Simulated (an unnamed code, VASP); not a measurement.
**Two plane-wave programs on SnSe2**

```xyz
3
Lattice="3.7920 0.0000 0.0000 -1.8960 3.2840 0.0000 0.0000 0.0000 6.6590" Properties=species:S:1:pos:R:3 pbc="T T T"
Sn    0.0000    0.0000    0.0000
Se    0.0000    2.1893    1.7655
Se    1.8960    1.0947    4.8935
```

Alike in both runs: task single point; functional PBE; dispersion D3(BJ); k mesh 12 × 12 × 6; occupations gaussian, width 0.03 eV; no spin polarisation.

|  | VASP | unnamed code |
| --- | --- | --- |
| version | VASP 6.6.1 | unnamed code |
| potentials or method | VASP PAW PBE potentials, release 64 (Sn_d, Se) | scalar-relativistic, plane waves, PAW |
| plane-wave cutoff (eV) | 500 | 420 |
| valence electrons in the cell | 26 | 46 |

```tsv
	VASP	unnamed code	unnamed code less VASP
gap on the k mesh at the Fermi level (eV)	none	none	-
pressure (GPa)	-4.2	-4.2	-0.05
traceless stress, the component that is largest in VASP (GPa)	-5.24	-5.26	-0.026
rms of the force components (eV/Å)	0.555	0.560	+0.0052
```

Atom by atom the forces differ by 0.005 eV/Å (rms over components). A gap of «none» marks a metal or a gap that the smearing closes. VASP's potentials hold 26 valence electrons a cell and the unnamed code's 46, so a difference there can come from the potentials and not from the codes.

Cost of the runs:

- unnamed code: 5.3 s of wall time on 1 thread of an Intel Xeon 6975P-C (Granite Rapids), started by `dft run input.yaml --threads 1 --pin off --max-ram 2048MiB --backend cpu --events-out ev --progress --plain --runs-dir out`.

Each time is that of a single run on a host shared with other jobs, which can slow it. A time includes anything else that the run computed. The unnamed code was a development build. These times show the scale of the cost.
